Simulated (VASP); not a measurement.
# Co (P6_3/mmc) in VASP: notebook, part 2 of 2

VASP 6.6.1.

## (3) Single point, PBE, collinear spin, ferromagnetic start

The input, INCAR:

```
SYSTEM = Co
  ALGO = Normal
  EDIFF = 1E-6
  ENCUT = 520
  GGA = PE
  ISIF = 2
  ISMEAR = 1
  ISPIN = 2
  LASPH = .True.
  LCHARG = .False.
  LMAXMIX = 4
  LORBIT = 11
  LREAL = .False.
  LWAVE = .False.
  MAGMOM = 1.69 1.69
  NBANDS = 20
  NELM = 150
  PREC = Accurate
  SIGMA = 0.6
```

The input, KPOINTS:

```
k-points
0
Gamma
  14 14 8
  0 0 0
```

The input, POSCAR:

```
Co
1.0
    2.4935221926      0.0000000000      0.0000000000
   -1.2467610963      2.1594535637      0.0000000000
    0.0000000000      0.0000000000      4.0277844638
Co
2
Direct
    0.3333333333      0.6666666667      0.2500000000
    0.6666666667      0.3333333333      0.7500000000
```

Potentials or basis: VASP PAW PBE potentials, release 64 (Co).

Launch:

```
$ cat potpaw_PBE.64/Co/POTCAR > POTCAR
$ mpirun -np 1 vasp_std > vasp.out
```

Wall time 52 s (1 thread of Intel Xeon 6975P-C (Granite Rapids), shared host); peak memory 0.19 GiB.

It converged, with:

```
Free energy                                           : -14.0384 eV
Pressure                                              : -0.1 GPa
Net moment                                            : 3.32 μB per cell
Site moments                                          : Co +1.68 μB
Valence electrons inside the program's atomic spheres : Co 8.27
```

Stress tensor (GPa, compression positive):
```
-0.52  0.00  0.00
 0.00 -0.52  0.00
 0.00  0.00  0.72
```

Levels at points of the mesh, in eV from the Fermi level:
Spin up:
| k point | band 9 | band 10 | band 11 | band 12 | band 13 | band 14 |
| --- | --- | --- | --- | --- | --- | --- |
| (0.00, 0.00, 0.00) | -1.96 | -0.85 | -0.85 | -0.05 | 6.37 | 21.98 |
| (0.50, 0.00, 0.00) | -0.63 | -0.57 | 1.30 | 3.31 | 9.70 | 10.35 |
| (0.00, 0.00, 0.50) | -1.16 | -1.16 | -1.16 | -1.16 | 15.06 | 15.06 |
| (0.50, 0.00, 0.50) | -0.63 | -0.63 | 1.60 | 1.60 | 7.25 | 7.25 |
Spin down:
| k point | band 4 | band 5 | band 6 | band 7 | band 8 | band 9 | band 10 | band 11 |
| --- | --- | --- | --- | --- | --- | --- | --- | --- |
| (0.00, 0.00, 0.00) | -0.92 | -0.92 | -0.55 | -0.55 | -0.13 | -0.13 | -0.12 | 1.10 |
| (0.50, 0.00, 0.00) | -1.84 | -1.07 | -0.98 | -0.57 | 1.22 | 1.36 | 1.38 | 2.57 |
| (0.00, 0.00, 0.50) | -1.50 | -0.98 | -0.98 | -0.98 | -0.98 | 0.76 | 0.76 | 0.76 |
| (0.50, 0.00, 0.50) | -2.33 | -0.02 | -0.02 | 0.27 | 0.27 | 1.32 | 1.32 | 2.24 |

Caveat: so wide a smearing shifts energies and pressures.

## (4) Single point, PBE, collinear spin, ferromagnetic start

The input, INCAR:

```
SYSTEM = Co
ALGO = Normal
EDIFF = 1E-7
ENCUT = 520
GGA = PE
ISIF = 2
ISMEAR = -1
ISPIN = 2
LASPH = .True.
LCHARG = .False.
LMAXMIX = 4
LORBIT = 11
LREAL = .False.
LWAVE = .False.
MAGMOM = 1.7 1.7
NBANDS = 20
NELM = 150
PREC = Accurate
SIGMA = 0.05
```

KPOINTS is that of step 3.

The input, POSCAR:

```
Co
1.0
    2.4935221377      0.0000000000      0.0000000000
   -1.2467610688      2.1594535162      0.0000000000
    0.0000000000      0.0000000000      4.0277847465
Co
2
Direct
    0.3333333333      0.6666666667      0.2500000000
    0.6666666667      0.3333333333      0.7500000000
```

Potentials or basis: VASP PAW PBE potentials, release 64 (Co).

Launch:

```
$ cat potpaw_PBE.64/Co/POTCAR > POTCAR
$ mpirun -np 1 vasp_std > vasp.out
```

OUTCAR:

```text
SYSTEM = Co
   EDIFF = 1E-7
   ENCUT = 520
   GGA = PE
   ISIF = 2
   ISMEAR = -1
   ISPIN = 2
   LASPH = .True.
   LORBIT = 11
   LREAL = .False.
   NELM = 150
   PREC = Accurate

 ion  position               nearest neighbor table
   1  0.333  0.667  0.250-   2 2.48   2 2.48   2 2.48   2 2.48   2 2.48   2 2.48
   2  0.667  0.333  0.750-   1 2.48   1 2.48   1 2.48   1 2.48   1 2.48   1 2.48

  LATTYP: Found a hexagonal cell.
 ALAT       =     2.4935221377
 C/A-ratio  =     1.6152993734

  Lattice vectors:

 A1 = (   2.4935221377,   0.0000000000,   0.0000000000)
 A2 = (  -1.2467610688,   2.1594535162,   0.0000000000)
 A3 = (   0.0000000000,   0.0000000000,   4.0277847465)

Analysis of symmetry for initial positions (statically):
[... 1322 lines left out ...]
  volume of cell :       21.69
      direct lattice vectors                 reciprocal lattice vectors
     2.493522138  0.000000000  0.000000000     0.401039151  0.231540062  0.000000000
    -1.246761069  2.159453516  0.000000000     0.000000000  0.463080123  0.000000000
     0.000000000  0.000000000  4.027784747     0.000000000  0.000000000  0.248275433

 POSITION                                       TOTAL-FORCE (eV/Angst)
 -----------------------------------------------------------------------------------
     -0.00000      1.43964      1.00695         0.000000      0.000000      0.000000
      1.24676      0.71982      3.02084        -0.000000     -0.000000      0.000000
 -----------------------------------------------------------------------------------
    total drift:                                0.000000      0.000000     -0.000000

  FREE ENERGIE OF THE ION-ELECTRON SYSTEM (eV)
  ---------------------------------------------------
  free  energy   TOTEN  =       -14.0735082001 eV

  energy  without entropy=      -14.0573240469  energy(sigma->0) =      -14.06541612

 total charge

# of ion       s       p       d       tot
------------------------------------------
    1        0.488   0.520   7.266   8.274
    2        0.488   0.520   7.266   8.274
--------------------------------------------------
tot          0.975   1.041  14.533  16.549

 magnetization (x)

# of ion       s       p       d       tot
------------------------------------------
    1       -0.016  -0.056   1.669   1.597
    2       -0.016  -0.056   1.669   1.597
--------------------------------------------------
tot         -0.032  -0.112   3.338   3.194
```

stdout:

```text
POSCAR found type information on POSCAR Co
 POSCAR found :  1 types and       2 ions
 scaLAPACK will be used
 LDA part: xc-table for (Slater+PW92), standard interpolation
 POSCAR, INCAR and KPOINTS ok, starting setup
 FFT: planning ... GRIDC
 FFT: planning ... GRID_SOFT
 FFT: planning ... GRID
 WAVECAR not read
 entering main loop
```

Run time: 54 s. Hardware: 1 thread of Intel Xeon 6975P-C (Granite Rapids), shared host; peak memory 0.19 GiB.

Results:

| Property | Result |
| --- | --- |
| Free energy | -14.0735 eV |
| Pressure | -0.8 GPa |
| Net moment | 3.15 μB per cell |
| Site moments | Co +1.60 μB |
| Valence electrons inside the program's atomic spheres | Co 8.27 |

## (5) Single point, PBE, collinear spin, antiferromagnetic start

The input, INCAR:

```
SYSTEM = Co
  ALGO = Normal
  EDIFF = 1E-6
  ENCUT = 520
  GGA = PE
  ISIF = 2
  ISMEAR = -1
  ISPIN = 2
  LASPH = .True.
  LCHARG = .False.
  LMAXMIX = 4
  LORBIT = 11
  LREAL = .False.
  LWAVE = .False.
  MAGMOM = 1.7 -1.7
  NBANDS = 20
  NELM = 150
  PREC = Accurate
  SIGMA = 0.05
```

KPOINTS is that of step 4.

The input, POSCAR:

```
Co
1.0
    2.4935225139      0.0000000000      0.0000000000
   -1.2467612569      2.1594538420      0.0000000000
    0.0000000000      0.0000000000      4.0277857565
Co
2
Direct
    0.3333333333      0.6666666667      0.2500000000
    0.6666666667      0.3333333333      0.7500000000
```

Launch:

```
$ cat potpaw_PBE.64/Co/POTCAR > POTCAR
$ mpirun -np 1 vasp_std > vasp.out
```

Wall time 62 s (1 thread of Intel Xeon 6975P-C (Granite Rapids), shared host); peak memory 0.19 GiB.

The run converged. Its results:

| Property | Result |
| --- | --- |
| Free energy | -13.6321 eV |
| Pressure | -7.3 GPa |
| Band gap on the k mesh | zero (filled and empty bands overlap) |
| Net moment | 0.00 μB per cell |
| Site moments | Co +0.88, -0.88 μB |
| Valence electrons inside the program's atomic spheres | Co 8.27 |

Stress tensor (GPa, compression positive):
```
-7.39  0.00  0.00
 0.00 -7.39  0.00
 0.00  0.00 -7.13
```

Levels at points of the mesh, in eV from the Fermi level:
Spin up:
```tsv
k point	band 7	band 8	band 9	band 10	band 11	band 12
(0.00, 0.00, 0.00)	-1.30	-1.12	-1.12	-0.09	0.21	0.21
(0.50, 0.00, 0.00)	-1.38	-0.20	0.37	0.82	1.82	3.80
(0.00, 0.00, 0.50)	-1.68	-1.68	-0.48	-0.48	0.10	0.10
(0.50, 0.00, 0.50)	-0.57	-0.17	-0.14	0.82	1.81	1.84
```
Spin down:
| k point | band 5 | band 6 | band 7 | band 8 | band 9 | band 10 | band 11 | band 12 | band 13 | band 14 |
| --- | --- | --- | --- | --- | --- | --- | --- | --- | --- | --- |
| (0.00, 0.00, 0.00) | -1.84 | -1.30 | -1.30 | -1.12 | -1.12 | -0.09 | 0.21 | 0.21 | 6.85 | 21.86 |
| (0.50, 0.00, 0.00) | -2.09 | -1.75 | -1.38 | -0.20 | 0.37 | 0.82 | 1.82 | 3.80 | 9.87 | 10.56 |
| (0.00, 0.00, 0.50) | -2.19 | -1.96 | -1.68 | -1.68 | -0.48 | -0.48 | 0.10 | 0.10 | 15.20 | 15.31 |
| (0.50, 0.00, 0.50) | -1.45 | -0.57 | -0.57 | -0.17 | -0.14 | 0.82 | 1.81 | 1.84 | 7.61 | 7.77 |

Caveat: the cell stands under tension.

## (6) Single point, PBE (11.61 Å³/atom)

This run uses another cell than the first one, of 11.61 Å³/atom.

The input, INCAR:

```
  PREC = Accurate
  ENCUT = 520
  EDIFF = 1E-6
  ISMEAR = -1
  SIGMA = 0.1
  LREAL = False
  LASPH = True
  NELM = 100
  ALGO = Normal
  ISIF = 2
  LWAVE = False
  LCHARG = False
  GGA = PE
  NBANDS = 16
```

The input, KPOINTS:

```
Automatic mesh
0
Gamma
  24 24 13
```

The input, POSCAR:

```
Co
1.0
    2.5530391533      0.0000000000      0.0000000000
   -1.2765195766      2.2109967636      0.0000000000
    0.0000000000      0.0000000000      4.1131724153
Co
2
Direct
    0.3333333333      0.6666666667      0.2500000000
    0.6666666667      0.3333333333      0.7500000000
```

Potentials or basis: VASP PAW PBE potentials, release 64 (Co).

Launch:

```
$ cat potpaw_PBE.64/Co/POTCAR > POTCAR
$ mpirun -np 1 vasp_std > vasp.out
```

Run time: 62 s. Hardware: 1 thread of Intel Xeon 6975P-C (Granite Rapids), shared host; peak memory 0.24 GiB.

The run converged. Its results:

```yaml
Free_energy: -13.5364 eV
Pressure: -21.7 GPa
Band_gap_on_the_k_mesh: zero (bands 9 and 10 overlap by 1.28 eV)
```

Stress tensor (GPa, compression positive):
```
-21.51   0.00   0.00
  0.00 -21.51   0.00
  0.00   0.00 -22.12
```

Levels at points of the mesh, in eV from the Fermi level:
```csv
k point,band 7,band 8,band 9,band 10,band 11,band 12
"(0.00, 0.00, 0.00)",-1.27,-0.95,-0.95,0.10,0.10,0.11
"(0.50, 0.00, 0.00)",-1.23,0.22,0.32,0.36,1.77,3.54
```

Caveat: the cell stands under tension; the run has no spin polarisation.

## (7) Overview

```tsv
spin	cell	k mesh	smearing	gap on the mesh (eV)	pressure (GPa)	moment (μB)
collinear, ferromagnetic start	a = 2.494, b = 2.494, c = 4.028 Å, angles 90.0, 90.0, 120.0°, 2 atoms	14 × 14 × 8	methfessel-paxton 0.3 eV	none	-0.7	3.18
collinear, ferromagnetic start	a = 2.494, b = 2.494, c = 4.028 Å, angles 90.0, 90.0, 120.0°, 2 atoms	14 × 14 × 8	methfessel-paxton 0.6 eV	none	-0.1	3.32
collinear, ferromagnetic start	a = 2.494, b = 2.494, c = 4.028 Å, angles 90.0, 90.0, 120.0°, 2 atoms	14 × 14 × 8	fermi-dirac 0.05 eV	none	-0.8	3.15
collinear, antiferromagnetic start	a = 2.494, b = 2.494, c = 4.028 Å, angles 90.0, 90.0, 120.0°, 2 atoms	14 × 14 × 8	fermi-dirac 0.05 eV	none	-7.3	0.00
off	a = 2.553, b = 2.553, c = 4.113 Å, angles 90.0, 90.0, 120.0°, 2 atoms	24 × 24 × 13	fermi-dirac 0.1 eV	none	-21.7	-
```

Alike in all rows: task single point; level PBE; potentials or basis VASP PAW PBE potentials, release 64 (Co); cutoff (eV) 520.

Caveats: so wide a smearing shifts energies and pressures (at least some runs); the cell stands under tension (at least some runs).

Total energies depend on the potentials used, so only differences within one code and one set of settings carry meaning.
